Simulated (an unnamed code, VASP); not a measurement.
# Two plane-wave programs on Si8Ni4B

```
Si Ni B
1.0
     5.44288    0.00000    0.00000
     0.00000    5.44288    0.00000
     0.00000    0.00000    5.44288
Si Ni B
8 4 1
Direct
  0.28938 0.20041 0.25368
  0.20454 0.72706 0.80972
  0.70356 0.24581 0.72097
  0.68390 0.79962 0.28238
  0.19752 0.27121 0.75961
  0.21441 0.72967 0.27267
  0.88836 0.40022 0.15863
  0.71318 0.76293 0.78268
  0.97914 0.01242 0.02246
  0.95338 0.53257 0.53373
  0.42802 0.97696 0.56511
  0.49679 0.49552 0.02655
  0.63452 0.14216 0.11694
```

Alike in both runs: task single point; functional LDA; k mesh 3 × 3 × 3; occupations methfessel-paxton of order 1, width 0.1 eV; no spin polarisation.

|  | VASP | unnamed code |
| --- | --- | --- |
| version | VASP 6.6.1 | unnamed code |
| potentials or method | VASP PAW LDA potentials, release 64 (Si, Ni, B), cutoff 520 eV | plane-wave PAW DFT |
| valence electrons in the cell | 75 | 107 |

|  | VASP | unnamed code | unnamed code less VASP |
| --- | --- | --- | --- |
| rms of the force components (eV/Å) | 0.063 | 0.070 | +0.0075 |

LDA's correlation is that of Perdew and Zunger in VASP and of Perdew and Wang (1992) in the unnamed code. Atom by atom the forces differ by 0.008 eV/Å (rms over components). VASP's potentials hold 75 valence electrons a cell and the unnamed code's 107, so a difference there can come from the potentials and not from the codes.

The k mesh is coarse, so the values compare programs but aren't converged.

How long it took:

|  | VASP | unnamed code |
| --- | --- | --- |
| wall time | not given | 2.5 s |
| run on | 1 core | 8 threads |
| processor | Intel Xeon 6975P-C (Granite Rapids) | Intel Xeon Platinum 8488C (Sapphire Rapids) |
| launch command | `mpirun -np 1 vasp_std > vasp.out` | `dft run input.yaml --threads 8 --pin off --max-ram 19783MiB --backend cpu --events-out ev --progress --plain --runs-dir out` |

Each run was timed once on a shared host, so it is rough. A time includes anything else that the run computed. The unnamed code was a development build. These times show the scale of the cost.
